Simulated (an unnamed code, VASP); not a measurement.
OsBrCl in VASP and in the unnamed code

```xyz
3
Lattice="3.5407 0.0000 0.0000 -1.7703 3.0663 0.0000 0.0000 0.0000 30.3613" Properties=species:S:1:pos:R:3 pbc="T T T"
Os    0.0000    2.0442    8.7984
Cl    1.7703    1.0221   10.6394
Br    1.7703    1.0221    7.5622
```

Alike in both runs: task single point; functional r2SCAN; k mesh 12 × 12 × 1; no spin polarisation.

```csv
,VASP,unnamed code
version,VASP 6.6.1,unnamed code
potentials or method,"VASP PAW PBE potentials, release 64 (Os, Cl, Br)","plane waves, PAW"
plane-wave cutoff (eV),520,500
occupations,"gaussian, width 0.01 eV",fixed
valence electrons in the cell,22,30
```

|  | VASP | unnamed code | unnamed code less VASP |
| --- | --- | --- | --- |
| gap on the k mesh at the Fermi level (eV) | 0.61 | 0.62 | +0.005 |
| rms of the force components (eV/Å) | 0.046 | 0.001 | -0.0453 |

VASP's potentials were made for PBE, not for r2SCAN. Atom by atom the forces differ by 0.045 eV/Å (rms over components). VASP's potentials hold 22 valence electrons a cell and the unnamed code's 30, so a difference there can come from the potentials and not from the codes.

Spin-orbit coupling is off throughout.

How long it took:

|  | VASP | unnamed code |
| --- | --- | --- |
| wall time | not given | 41 s |
| run on | 1 core | 2 threads |
| processor | Intel Xeon Platinum 8259CL (Skylake/Cascade Lake) | Arm Neoverse N1 |
| launch command | `mpirun -np 1 vasp_std > vasp.out` | `dft run input.yaml --threads 2 --pin off --max-ram 2764MiB --backend cpu --events-out ev --progress --plain --runs-dir out` |

Each run was timed once on a host shared with other jobs, which can slow it. A run may also have computed things that aren't shown. The unnamed code was a development build.
